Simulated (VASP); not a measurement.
Input of a VASP 6.6.1 run:

The input INCAR:

```
ALGO = Normal
EDIFF = 1E-6
ENCUT = 520
GGA = PE
GGA_COMPAT = F
ISIF = 2
ISMEAR = -1
LASPH = T
LCHARG = F
LREAL = F
LWAVE = F
NBANDS = 62
NELM = 120
NELMDL = -8
PREC = Accurate
SIGMA = 0.02
```

Contents of KPOINTS:

```
k-points
0
Gamma
  3 3 1
```

The input POSCAR:

```
H4C16Cl3
1.0
    5.0487420000      0.0000000000      0.0000000000
    2.5243710000      4.3723390000      0.0000000000
    0.0000000000      0.0000000000     18.4864260000
H C Cl
4 16 3
Direct
    0.1666721879      0.1666613682      0.0540937442
    0.6666779319      0.1666613682      0.0540937442
    0.1666715721      0.6666683439      0.0540937442
    0.6666575092      0.6666683439      0.0540937442
    0.1666721879      0.1666613682      0.1135968629
    0.6666779319      0.1666613682      0.1135968629
    0.1666715721      0.6666683439      0.1135968629
    0.6666575092      0.6666683439      0.1135968629
   -0.1666613682      0.3333227364      0.1414713693
    0.3333443758      0.3333227364      0.1414713693
   -0.1666619840      0.8333297121      0.1414713693
    0.3333437600      0.8333297121      0.1414713693
   -0.1701910019      0.3379655603      0.2205996984
    0.3346251392      0.3390404998      0.2218871295
   -0.1774018058      0.8557204736      0.2256520541
    0.3102410098      0.8381783755      0.2267826134
   -0.0005694347      0.0359990385      0.2478358986
    0.4816575175      0.0107493952      0.2526826981
   -0.0232952636      0.5108249841      0.2431189241
    0.4815056590      0.5159709711      0.2475167455
    0.4799620856     -0.0045970818      0.3492833066
    0.0073736809      0.5308142850      0.3722569198
    0.5545362535      0.4371344491      0.3542761592
```

Potentials or basis: VASP PAW PBE potentials, release 64 (H, C, Cl).

Launch:

```console
$ cat potpaw_PBE.64/H/POTCAR potpaw_PBE.64/C/POTCAR potpaw_PBE.64/Cl/POTCAR > POTCAR
$ mpirun -np 1 vasp_std > vasp.out
```

Question: Predict the largest force.

Answer: 6.635 eV/Å.

Question: Predict the band gap on the k mesh.

Answer: Zero (an odd number of electrons rules out a gap without spin polarisation).

Forces in eV/Å, atoms in the order of the input:
```
H    0.016 -0.004 -0.108
H    0.000  0.021 -0.179
H   -0.044 -0.001 -0.142
H    0.009  0.074 -0.221
C   -0.008 -0.126  1.030
C    0.064 -0.051  0.439
C    0.033  0.131  0.985
C   -0.083  0.067  0.696
C   -0.317  0.558 -3.722
C    0.305 -0.199 -2.517
C   -0.257  0.537 -1.269
C   -0.055 -0.301 -1.404
C   -0.470  2.531  2.306
C   -3.421  0.624  2.914
C    0.156 -1.346  1.570
C    3.250  2.098 -0.588
C   -5.044 -4.176  1.065
C    1.600 -0.802 -0.491
C    3.518  1.969  0.466
C    1.055 -2.493  1.422
Cl  -1.520 -0.667 -1.047
Cl   0.331  0.386  0.067
Cl   0.883  1.171 -1.272
```

Caveat: the k points lie up to 0.48 Å⁻¹ apart, too coarse for converged energies and pressures of a metal; the atoms stand as in a frame of molecular dynamics; an odd number of electrons without spin polarisation forces a metal; a magnetic or distorted state may lie lower.

Run time: the PBE single point behind this (23 atoms in its input) took 9.9 min of wall time on one MPI rank of AMD EPYC 7R13. The host was shared, so the time is rough.
